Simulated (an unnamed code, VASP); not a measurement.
## CdH2O2: VASP beside the unnamed code

```
CELL_PARAMETERS angstrom
3.02972 -1.75097 0.13727
3.02972 1.75097 0.13727
-0.20705 0.00000 4.56445
ATOMIC_POSITIONS crystal
Cd 0.06323 0.93677 0.00000
H 0.39656 0.27010 0.54687
H 0.72990 0.60344 0.45313
O 0.39655 0.27010 0.75821
O 0.72990 0.60345 0.24179
```

Alike in both runs: task single point; functional HSE06; k mesh 6 × 6 × 4; no spin polarisation.

|  | VASP | unnamed code |
| --- | --- | --- |
| version | VASP 6.6.1 | unnamed code |
| potentials or method | VASP PAW PBE potentials, release 64 (Cd, H, O) | plane waves, PAW |
| plane-wave cutoff (eV) | 520 | 420 |
| occupations | gaussian, width 0.01 eV | fixed |
| valence electrons in the cell | 26 | 34 |

```tsv
	VASP	unnamed code	unnamed code less VASP
gap on the k mesh at the Fermi level (eV)	3.41	3.43	+0.018
pressure (GPa)	2.5	1.5	-0.99
traceless stress, the component that is largest in VASP (GPa)	-0.41	-0.88	-0.468
rms of the force components (eV/Å)	0.069	0.130	+0.0606
```

Atom by atom the forces differ by 0.064 eV/Å (rms over components). VASP's potentials hold 26 valence electrons a cell and the unnamed code's 34, so a difference there can come from the potentials and not from the codes. The unnamed code's warnings: stress exchange threshold loose, stress scf threshold loose.

Cost of the runs:

- unnamed code: 60 s of wall time on 4 threads of an Intel Xeon at 2.5 GHz (Skylake/Cascade Lake), started by `dft run input.yaml --threads 4 --pin off --max-ram 4608MiB --backend cpu --events-out ev --progress --plain --runs-dir out`.

Each time is that of a single run on a shared host, so it is rough. A time includes anything else that the run computed. The unnamed code was a development build.
